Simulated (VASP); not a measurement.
Wanted: the native input for a VASP 6.6.1 run.

| Property | Result |
| --- | --- |
| Task | single point |
| Functional | PBE |
| Potentials or basis | VASP PAW PBE potentials, release 64 (Nd_3, Bi_d, S), 4f in core |
| Cutoff | 500 eV |
| k mesh | 4 × 4 × 2 |
| Occupations | gaussian, width 0.2 eV |
| Spin | no spin polarisation |
| Dipole correction | no |
| Mended | yes |
| Further INCAR settings | ALGO = Normal; EDIFF = 1e-06; NBANDS = 38 |

The structure of NdBi2S3 lies in POSCAR:

```
NdBi2S3
1.0
    4.2613987225     -2.4595742163      0.0039804646
    4.2613987225      2.4595742163      0.0039804646
   -0.0064245913      0.0000000000      6.7694177246
Nd Bi S
1 2 3
Direct
    0.0000000000      0.0000000000      0.0000000000
    0.3329652072      0.3329652072      0.3710686617
    0.6670347928      0.6670347928      0.6289313383
    0.3333416869      0.3333416869      0.8498488169
    0.6666583131      0.6666583131      0.1501511831
    0.0000000000      0.0000000000      0.5000000000
```

The cell was built from a structure type or drawn by symmetry, and may not be a known phase.

One way to write it, as run:

INCAR

```
PREC = Accurate
ENCUT = 500
EDIFF = 1E-6
ISMEAR = 0
SIGMA = 0.2
LREAL = False
LASPH = True
NELM = 200
ALGO = Normal
ISIF = 2
LWAVE = False
LCHARG = False
GGA = PE
NBANDS = 38
GGA_COMPAT = False
LMAXMIX = 6
```

KPOINTS

```
regular mesh
0
Gamma
  4 4 2
```

Potentials or basis: VASP PAW PBE potentials, release 64 (Nd_3, Bi_d, S), 4f in core.

Launch:

```bash
$ cat potpaw_PBE.64/Nd_3/POTCAR potpaw_PBE.64/Bi_d/POTCAR potpaw_PBE.64/S/POTCAR > POTCAR
$ mpirun -np 1 vasp_std > vasp.out
```

Results of the run:

- Pressure: -0.2 GPa
- Largest force: 0.027 eV/Å
- Band gap on the k mesh: zero (an odd number of electrons rules out a gap without spin polarisation)

Caveat: the k points lie up to 0.46 Å⁻¹ apart, too coarse for converged energies and pressures of a metal; spin-orbit coupling is left out, which moves the levels of the heavy elements; the 4f electrons are frozen in the core, so they carry no moment and show no levels; the run has no spin polarisation.

Run time: 67 s on 1 thread of Intel(R) Xeon(R) Platinum 8488C (Sapphire Rapids), on a shared host, peak memory 0.3 GiB.
